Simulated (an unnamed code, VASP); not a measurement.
**Two plane-wave programs on TaSi2**

File INCAR:

```
SYSTEM = TaSi2
ALGO = Normal
EDIFF = 1E-6
ENCUT = 520
GGA = PS
ISIF = 2
ISMEAR = 0
LASPH = .True.
LCHARG = .True.
LELF = .True.
LREAL = .False.
LVHAR = .True.
LWAVE = .False.
NBANDS = 38
NELM = 100
PREC = Accurate
SIGMA = 0.15
```

File KPOINTS:

```
k-points
0
Gamma
  12 12 6
  0 0 0
```

POSCAR

```
TaSi2
1.0
    4.6418380436      0.0000000000      0.0000000000
   -2.3209190218      4.0199496660      0.0000000000
    0.0000000000      0.0000000000      6.5557841497
Ta Si
3 6
Direct
    0.5000000000      0.0000000000      0.5000000000
    0.5000000000      0.5000000000      0.8333333333
    0.0000000000      0.5000000000      0.1666666667
    0.1592675430      0.3185350860      0.5000000000
    0.8407324570      0.1592675430      0.8333333333
    0.6814649140      0.8407324570      0.1666666667
    0.8407324570      0.6814649140      0.5000000000
    0.1592675430      0.8407324570      0.8333333333
    0.3185350860      0.1592675430      0.1666666667
```

Input for the unnamed code:

```yaml
crystal:
  lattice:
    - [4.6418380436, 0.0, 0.0]
    - [-2.3209190218, 4.019949666, 0.0]
    - [0.0, 0.0, 6.5557841497]
  atoms:
    - { symbol: Ta, position: [0.5, 0.0, 0.5] }
    - { symbol: Ta, position: [0.5, 0.5, 0.8333333333] }
    - { symbol: Ta, position: [0.0, 0.5, 0.1666666667] }
    - { symbol: Si, position: [0.159267543, 0.318535086, 0.5] }
    - { symbol: Si, position: [0.840732457, 0.159267543, 0.8333333333] }
    - { symbol: Si, position: [0.681464914, 0.840732457, 0.1666666667] }
    - { symbol: Si, position: [0.840732457, 0.681464914, 0.5] }
    - { symbol: Si, position: [0.159267543, 0.840732457, 0.8333333333] }
    - { symbol: Si, position: [0.318535086, 0.159267543, 0.1666666667] }
basis:
  ecutwfc: 420
kpoints:
  mp_grid: { grid: [12, 12, 6] }
hamiltonian:
  xc: pbesol
scf:
  occupations: { method: gaussian, width: 0.15 }
output:
  forces: true
  stress: true
  eigenvalues: true
```

Change from the starting cell: strain -0.025 along x and y, +0.000 along z, atoms carried along.

Alike in both runs: task single point; functional PBEsol; k mesh 12 × 12 × 6; occupations gaussian, width 0.15 eV; no spin polarisation.

|  | VASP | unnamed code |
| --- | --- | --- |
| version | VASP 6.6.1 | unnamed code |
| potentials or method | VASP PAW PBE potentials, release 64 (Ta_pv, Si) | scalar-relativistic, plane waves, PAW |
| plane-wave cutoff (eV) | 520 | 420 |
| valence electrons in the cell | 57 | 63 |

The unnamed code gave:

* gap on the k mesh at the Fermi level (eV): none
* pressure (GPa): 10.7
* traceless stress, the component that is largest in VASP (GPa): -5.20
* rms of the force components (eV/Å): 0.055

Task: What did VASP give for the same quantities?

Result: gap on the k mesh at the Fermi level (eV): none; pressure (GPa): 11.1; traceless stress, the component that is largest in VASP (GPa): -5.15; rms of the force components (eV/Å): 0.054.

VASP's potentials were made for PBE, not for PBEsol. Atom by atom the forces differ by 0.001 eV/Å (rms over components). A gap of «none» marks a metal or a gap that the smearing closes. VASP's potentials hold 57 valence electrons a cell and the unnamed code's 63, so a difference there can come from the potentials and not from the codes.

Spin-orbit coupling is off throughout.

Cost of the runs:

- unnamed code: 7.4 s of wall time on 2 threads of an Intel Xeon 6975P-C (Granite Rapids), started by `dft run input.yaml --threads 2 --pin off --max-ram 5120MiB --backend cpu --events-out ev --progress --plain --runs-dir out`.

Each run was timed once on a shared host, so it is rough. A time includes anything else that the run computed. The unnamed code was a development build. These times show the scale of the cost.
